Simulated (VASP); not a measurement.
# GaP (F-43m) in VASP: further runs

The runs below take GaP through single point, relaxation of cell and atoms, with LDA.

Everything below comes from runs of VASP 6.6.1. Logs are shortened: lines on timing, memory, paths and dates and some standing lists are left out, and cuts for length are marked.

## 1. The cell of the first run

The structure is cubic, space group F-43m (No. 216). The conventional cell has a = 5.116 Å, b = 5.116 Å, c = 5.116 Å, α = 90.00°, β = 90.00°, γ = 90.00°. Ga (site symmetry -43m) has 4 P at 2.22 Å within 2.9 Å. P (site symmetry -43m) has 4 Ga at 2.22 Å within 2.9 Å.

## 2. Single point, LDA

Input file INCAR:

```
ALGO = Normal ; EDIFF = 1E-6
ENCUT = 500 ; GGA_COMPAT = False
ISIF = 2 ; ISMEAR = 0
LASPH = True ; LCHARG = True
LELF = True ; LREAL = False
LVHAR = True ; LWAVE = False
NBANDS = 16 ; NELM = 120
PREC = Accurate ; SIGMA = 0.01
```

Input file KPOINTS:

```
k-points
0
Gamma
  10 10 10
```

Input file POSCAR:

```
GaP
1.0
    0.0000000000      2.5579550588      2.5579550588
    2.5579550588      0.0000000000      2.5579550588
    2.5579550588      2.5579550588      0.0000000000
Ga P
1 1
Direct
    0.0000000000      0.0000000000      0.0000000000
    0.7500000000      0.7500000000      0.7500000000
```

Potentials or basis: VASP PAW LDA potentials, release 64 (Ga_d, P).

The run is started by

```
> cat potpaw_LDA.64/Ga_d/POTCAR potpaw_LDA.64/P/POTCAR > POTCAR
> mpirun -np 1 vasp_std > vasp.out
```

OUTCAR:

```text
EDIFF = 1E-6
   ENCUT = 500
   ISIF = 2
   ISMEAR = 0
   LASPH = True
   LREAL = False
   NELM = 120
   PREC = Accurate

 ion  position               nearest neighbor table
   1  0.000  0.000  0.000-   2 2.22   2 2.22   2 2.22   2 2.22
   2  0.750  0.750  0.750-   1 2.22   1 2.22   1 2.22   1 2.22

  LATTYP: Found a face centered cubic cell.
 ALAT       =     5.1159101176

  Lattice vectors:

 A1 = (   0.0000000000,   2.5579550588,   2.5579550588)
 A2 = (   2.5579550588,   0.0000000000,   2.5579550588)
 A3 = (   2.5579550588,   2.5579550588,   0.0000000000)

Analysis of symmetry for initial positions (statically):
=====================================================================
 Subroutine PRICEL returns:
 Original cell was already a primitive cell.

 Routine SETGRP: Setting up the symmetry group for a
 face centered cubic supercell.

 Subroutine GETGRP returns: Found 24 space group operations
 (whereof 24 operations were pure point group operations)
 out of a pool of 48 trial point group operations.

The static configuration has the point symmetry T_d .

Analysis of symmetry for dynamics (positions and initial velocities):
=====================================================================
 Subroutine PRICEL returns:
 Original cell was already a primitive cell.

 Routine SETGRP: Setting up the symmetry group for a
 face centered cubic supercell.

 Subroutine GETGRP returns: Found 24 space group operations
 (whereof 24 operations were pure point group operations)
 out of a pool of 48 trial point group operations.

The dynamic configuration has the point symmetry T_d .

 Subroutine INISYM returns: Found 24 space group operations
 (whereof 24 operations are pure point group operations),
 and found     1 'primitive' translations

----------------------------------------------------------------------------------------

                                     Primitive cell

  volume of cell :      33.4741

  direct lattice vectors                    reciprocal lattice vectors
     0.000000000  2.557955059  2.557955059    -0.195468641  0.195468641  0.195468641
     2.557955059  0.000000000  2.557955059     0.195468641 -0.195468641  0.195468641
     2.557955059  2.557955059  0.000000000     0.195468641  0.195468641 -0.195468641

  length of vectors
     3.617494736  3.617494736  3.617494736     0.338561618  0.338561618  0.338561618

  position of ions in fractional coordinates (direct lattice)
     0.000000000  0.000000000  0.000000000
     0.750000000  0.750000000  0.750000000

  ion indices of the primitive-cell ions
   primitive index   ion index
                 1           1
                 2           2

----------------------------------------------------------------------------------------

 KPOINTS: k-points

Automatic generation of k-mesh.
 Grid dimensions read from file:
 generate k-points for:   10   10   10

 Generating k-lattice:

  Cartesian coordinates                     Fractional coordinates (reciprocal lattice)
    -0.019546864  0.019546864  0.019546864     0.100000000  0.000000000  0.000000000
     0.019546864 -0.019546864  0.019546864     0.000000000  0.100000000  0.000000000
     0.019546864  0.019546864 -0.019546864     0.000000000  0.000000000  0.100000000

  Length of vectors
     0.033856162  0.033856162  0.033856162

  Shift w.r.t. Gamma in fractional coordinates (k-lattice)
     0.000000000  0.000000000  0.000000000

 Subroutine IBZKPT returns following result:
 ===========================================

 Found     47 irreducible k-points:

 Following reciprocal coordinates:
            Coordinates               Weight
  0.000000  0.000000  0.000000      1.000000
  0.100000  0.000000  0.000000      8.000000
  0.200000  0.000000  0.000000      8.000000
  0.300000  0.000000  0.000000      8.000000
  0.400000  0.000000  0.000000      8.000000
  0.500000  0.000000  0.000000      4.000000
[... 16 lines left out ...]
  0.300000  0.300000  0.000000      6.000000
  0.400000  0.300000  0.000000     24.000000
 [... further k-points ...]
   k-points           NKPTS =     47   k-points in BZ     NKDIM =     47   number of bands    NBANDS=     16
   number of dos      NEDOS =    301   number of ions     NIONS =      2
   total plane-waves  NPLWV =  21952
   dimension x,y,z NGX =    28 NGY =   28 NGZ =   28
   dimension x,y,z NGXF=    56 NGYF=   56 NGZF=   56
   ions per type =               1   1
   NGX,Y,Z   is equivalent  to a cutoff of  12.87, 12.87, 12.87 a.u.
   NGXF,Y,Z  is equivalent  to a cutoff of  25.74, 25.74, 25.74 a.u.
 SYSTEM =  unknown system
   PREC   = accura    normal or accurate (medium, high low for compatibility)
   ISTART =      0    job   : 0-new  1-cont  2-samecut
   ICHARG =      2    charge: 1-file 2-atom 10-const
   ISPIN  =      1    spin polarized calculation?
   LNONCOLLINEAR =      F non collinear calculations
   LSORBIT =      F    spin-orbit coupling
   LASPH  =      T    aspherical Exc in radial PAW
   ENCUT  =  500.0 eV  36.75 Ry    6.06 a.u.   6.60  6.60  6.60*2*pi/ulx,y,z
   NELM   =    120;   NELMIN=  2; NELMDL= -5     # of ELM steps
   EDIFF  = 0.1E-05   stopping-criterion for ELM
   LREAL  =      F    real-space projection
   EDIFFG = 0.1E-04   stopping-criterion for IOM
   NSW    =      0    number of steps for IOM
   IBRION =     -1    ionic relax: 0-MD 1-quasi-New 2-CG
   NFREE  =      0    steps in history (QN), initial steepest desc. (CG)
   ISIF   =      2    stress and relaxation
   ISYM   =      2    0-nonsym 1-usesym 2-fastsym
   POTIM  = 0.5000    time-step for ionic-motion
   TEBEG  =    0.0;   TEEND  =   0.0 temperature during run
   PSTRESS=    0.0 pullay stress
   NELECT =      18.0000    total number of electrons
   NUPDOWN=      -1.0000    fix difference up-down
   EMIN   =  10.00;   EMAX   =-10.00  energy-range for DOS
   EFERMI =   0.00;   METHOD = LEGACY
   ISMEAR =     0;   SIGMA  =   0.01  broadening in eV -4-tet -1-fermi 0-gaus
   EFERMI_NEDOS =   21; number of points for ismear=-14 and -15
   IALGO  =     38    algorithm
   IMIX   =      4    mixing-type and parameters
     AMIX     =   0.40;   BMIX     =  1.00
     AMIX_MAG =   1.60;   BMIX_MAG =  1.00
  volume/ion in A,a.u.               =      16.74       112.95
  Fermi-wavevector in a.u.,A,eV,Ry     =   1.331260  2.515716 24.112955  1.772252
  Thomas-Fermi vector in A             =   2.460284
   LORBIT       =      0    0 simple, 1 ext, 2 COOP (PROOUT), +10 PAW based schemes
   GGA     = CA    functional components
   LHFCALC =     F    Hartree Fock is set to
   AEXX    =    0.0000 exact exchange contribution
   IVDW    =     0    specifies the selected vdW correction
   LEPSILON=     F    determine dielectric tensor
   LRPA    =     F    only Hartree local field effects (RPA)
 non-spin polarized calculation
 Gauss-broadening in eV      SIGMA  =   0.01
  energy-cutoff  :      500.00
  volume of cell :       33.47
 maximum number of plane-waves:       875
 NGX is ok and might be reduce to    28

 number of electron      17.9999995 magnetization

 Free energy of the ion-electron system (eV)
  ---------------------------------------------------
  ext. energy  EPLUGINS =         0.00000000
  ---------------------------------------------------
  free energy    TOTEN  =       -10.13791059 eV

  energy without entropy =      -10.13791059  energy(sigma->0) =      -10.13791059

 E-fermi :   6.7199     XC(G=0): -11.0386

 val. band max:        6.6808426102   @ k =   0.0000   0.0000   0.0000
 cond. band min:       7.7359566964   @ k =   0.5000   0.5000   0.0000
 fundamental gap:      1.0551140861
 Fermi energy:         6.7199378533

 k-point     1 :       0.0000    0.0000    0.0000
  band No.  band energies     occupation
      1      -8.5098      2.00000
      2      -8.5098      2.00000
      3      -8.5098      2.00000
      4      -8.3395      2.00000
      5      -8.3395      2.00000
      6      -7.4311      2.00000
[... 8 lines left out ...]
     15      16.7205      0.00000
     16      16.7205      0.00000

 k-point     2 :       0.1000    0.0000    0.0000
  band No.  band energies     occupation
      1      -8.5330      2.00000
      2      -8.5042      2.00000
      3      -8.5042      2.00000
      4      -8.3397      2.00000
      5      -8.3397      2.00000
      6      -7.2606      2.00000
[... 8 lines left out ...]
     15      16.1306      0.00000
     16      16.7778      0.00000

 k-point     3 :       0.2000    0.0000    0.0000
  band No.  band energies     occupation
      1      -8.5805      2.00000
      2      -8.4909      2.00000
      3      -8.4909      2.00000
      4      -8.3391      2.00000
      5      -8.3391      2.00000
      6      -6.7766      2.00000
[... 8 lines left out ...]
     15      15.6305      0.00000
     16      17.1845      0.00000

 k-point     4 :       0.3000    0.0000    0.0000
  band No.  band energies     occupation
      1      -8.6258      2.00000
      2      -8.4774      2.00000
      3      -8.4774      2.00000
      4      -8.3351      2.00000
      5      -8.3351      2.00000
      6      -6.0331      2.00000
[... 8 lines left out ...]
     15      16.1742      0.00000
     16      16.8261      0.00000
[... 324 lines left out ...]
 k-point    22 :      -0.2000    0.2000    0.0000
  band No.  band energies     occupation
      1      -8.6306      2.00000
      2      -8.4682      2.00000
      3      -8.4673      2.00000
      4      -8.3473      2.00000
      5      -8.3335      2.00000
      6      -5.7877      2.00000
[... 8 lines left out ...]
     15      18.9545      0.00000
     16      19.7776      0.00000

 k-point    23 :       0.3000    0.3000    0.0000
  band No.  band energies     occupation
      1      -8.6615      2.00000
      2      -8.4346      2.00000
      3      -8.4346      2.00000
      4      -8.3873      2.00000
      5      -8.3132      2.00000
      6      -5.5835      2.00000
[... 8 lines left out ...]
     15      18.1610      0.00000
     16      21.9076      0.00000

 k-point    24 :       0.4000    0.3000    0.0000
  band No.  band energies     occupation
      1      -8.6789      2.00000
      2      -8.4255      2.00000
      3      -8.4203      2.00000
      4      -8.3923      2.00000
      5      -8.3092      2.00000
      6      -4.9026      2.00000
[... 8 lines left out ...]
     15      18.9573      0.00000
     16      21.7313      0.00000

 [... further k-points ...]
[... 5 lines left out ...]
  --------------------------------------------------------------------------------------
  -------------------------------------------------------------------------------------
  Total        4.2030278      4.2030278      4.2030278     -0.0000000      0.0000000     -0.0000000
  in kB      201.1704170    201.1704170    201.1704170     -0.0000000      0.0000000     -0.0000000
  external PRESSURE =     201.1704170 kB  Pullay stress =       0.0000000 kB

 VOLUME and BASIS-vectors are now :
 -----------------------------------------------------------------------------
  energy-cutoff  :      500.00
  volume of cell :       33.47
      direct lattice vectors                 reciprocal lattice vectors
     0.000000000  2.557955059  2.557955059    -0.195468641  0.195468641  0.195468641
     2.557955059  0.000000000  2.557955059     0.195468641 -0.195468641  0.195468641
     2.557955059  2.557955059  0.000000000     0.195468641  0.195468641 -0.195468641

 POSITION                                       TOTAL-FORCE (eV/Angst)
 -----------------------------------------------------------------------------------
      0.00000      0.00000      0.00000         0.000000      0.000000      0.000000
      3.83693      3.83693      3.83693        -0.000000     -0.000000     -0.000000
 -----------------------------------------------------------------------------------
    total drift:                               -0.000001     -0.000001     -0.000001

  FREE ENERGIE OF THE ION-ELECTRON SYSTEM (eV)
  ---------------------------------------------------
  free  energy   TOTEN  =       -10.1379105943 eV

  energy  without entropy=      -10.1379105943  energy(sigma->0) =      -10.13791059
```

Wall time 17 s (1 thread of Intel Xeon (Emerald Rapids), shared host); peak memory 0.15 GiB.

Results:

| Property | Result |
| --- | --- |
| Free energy | -10.1379 eV |
| Pressure | 20.1 GPa |
| Band gap on the k mesh | 1.06 eV (least direct gap 3.26 eV) |

Levels at points of the mesh, in eV from the valence-band top:
```tsv
k point	band 6	band 7	band 8	band 9	band 10	band 11	band 12	band 13
(0.00, 0.00, 0.00)	-14.11	0.00	0.00	0.00	3.26	3.68	3.68	3.68
(0.50, 0.00, 0.00)	-11.33	-7.95	-1.44	-1.44	2.11	4.52	4.52	8.30
(0.50, 0.50, 0.00)	-10.15	-7.84	-3.45	-3.45	1.06	1.40	11.87	11.87
```

Caveat: the cell stands under pressure. A k mesh can miss the band edges.

## 3. Single point, LDA

This run uses another cell than the first one, of 19.38 Å³/atom.

Input file INCAR:

```
PREC = Accurate
ENCUT = 500
EDIFF = 1E-6
ISMEAR = 0
SIGMA = 0.01
LREAL = F
LASPH = T
NELM = 120
ALGO = Normal
ISIF = 2
LWAVE = F
LCHARG = T
GGA = CA
LELF = T
LVHAR = T
NBANDS = 16
GGA_COMPAT = F
```

Input file KPOINTS:

```
regular mesh
0
Gamma
  8 8 8
```

Input file POSCAR:

```
GaP
1.0
    0.0000000000      2.6858643208      2.6858643208
    2.6858643208      0.0000000000      2.6858643208
    2.6858643208      2.6858643208      0.0000000000
Ga P
1 1
Direct
    0.0000000000      0.0000000000      0.0000000000
    0.7500000000      0.7500000000      0.7500000000
```

Potentials or basis: VASP PAW LDA potentials, release 64 (Ga_d, P).

The run is started by

```
> cat potpaw_LDA.64/Ga_d/POTCAR potpaw_LDA.64/P/POTCAR > POTCAR
> mpirun -np 1 vasp_std > vasp.out
```

Wall time 14 s (1 thread of Intel Xeon 8481C, shared host); peak memory 0.15 GiB.

Results (log left out):

```yaml
Free_energy: -10.4490 eV
Pressure: 1.1 GPa
Band_gap_on_the_k_mesh: 1.41 eV (least direct gap 2.00 eV)
```

Levels at points of the mesh, in eV from the valence-band top:
| k point | band 5 | band 6 | band 7 | band 8 | band 9 | band 10 | band 11 | band 12 | band 13 | band 14 |
| --- | --- | --- | --- | --- | --- | --- | --- | --- | --- | --- |
| (0.00, 0.00, 0.00) | -14.68 | -12.85 | 0.00 | 0.00 | 0.00 | 2.00 | 3.78 | 3.78 | 3.78 | 8.69 |
| (0.50, 0.00, 0.00) | -14.67 | -10.62 | -6.96 | -1.19 | -1.19 | 1.65 | 4.62 | 4.62 | 8.13 | 10.97 |
| (0.50, 0.50, 0.00) | -14.65 | -9.64 | -7.05 | -2.86 | -2.86 | 1.41 | 1.64 | 10.79 | 10.79 | 11.37 |

A k mesh can miss the band edges.

(Continued in part 2 of 2.)
